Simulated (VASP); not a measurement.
A run of VASP 6.6.1 is set up as follows.

File POSCAR:

```
Ag
1.0
    0.0000000000      2.0290398554      2.0290398554
    2.0290398554      0.0000000000      2.0290398554
    2.0290398554      2.0290398554      0.0000000000
Ag
1
Direct
    0.0000000000      0.0000000000      0.0000000000
```

The input INCAR.step1:

```
PREC = Accurate
ENCUT = 520
EDIFF = 1E-5
ISMEAR = -1
SIGMA = 0.05
LREAL = False
LASPH = True
NELM = 60
ALGO = Normal
ISIF = 2
LWAVE = True
NBANDS = 12
GGA = PE
```

INCAR.step2

```
PREC = Accurate
ENCUT = 520
EDIFF = 1E-7
ISMEAR = -1
SIGMA = 0.05
LREAL = False
LASPH = True
NELM = 60
ALGO = Normal
ISIF = 2
LWAVE = False
LCHARG = True
GGA = PS
LHFCALC = True
AEXX = 0.25
PRECFOCK = Normal
LELF = True
LVHAR = True
NBANDS = 12
ISTART = 1
```

The input KPOINTS:

```
regular mesh
0
Gamma
  6 6 6
```

Potentials or basis: VASP PAW PBE potentials, release 64 (Ag).

Command:

```bash
$ cat potpaw_PBE.64/Ag/POTCAR > POTCAR
$ cp INCAR.step1 INCAR
$ mpirun -np 1 vasp_std > vasp.out
$ cp INCAR.step2 INCAR
$ mpirun -np 1 vasp_std > vasp.out
```

Question: Estimate the pressure.

Answer: 1.6 GPa.

Question: Estimate the band gap on the k mesh.

Answer: Zero (an odd number of electrons rules out a gap without spin polarisation).

Caveat: the k points lie up to 0.45 Å⁻¹ apart, too coarse for converged energies and pressures of a metal; the PAW data sets were made with another functional, which shifts forces and pressure a little.

The VASP run behind this needed 11 min (wall time) on one MPI rank of Intel Xeon Platinum 8488C (Sapphire Rapids). The host was shared, so the time is rough.
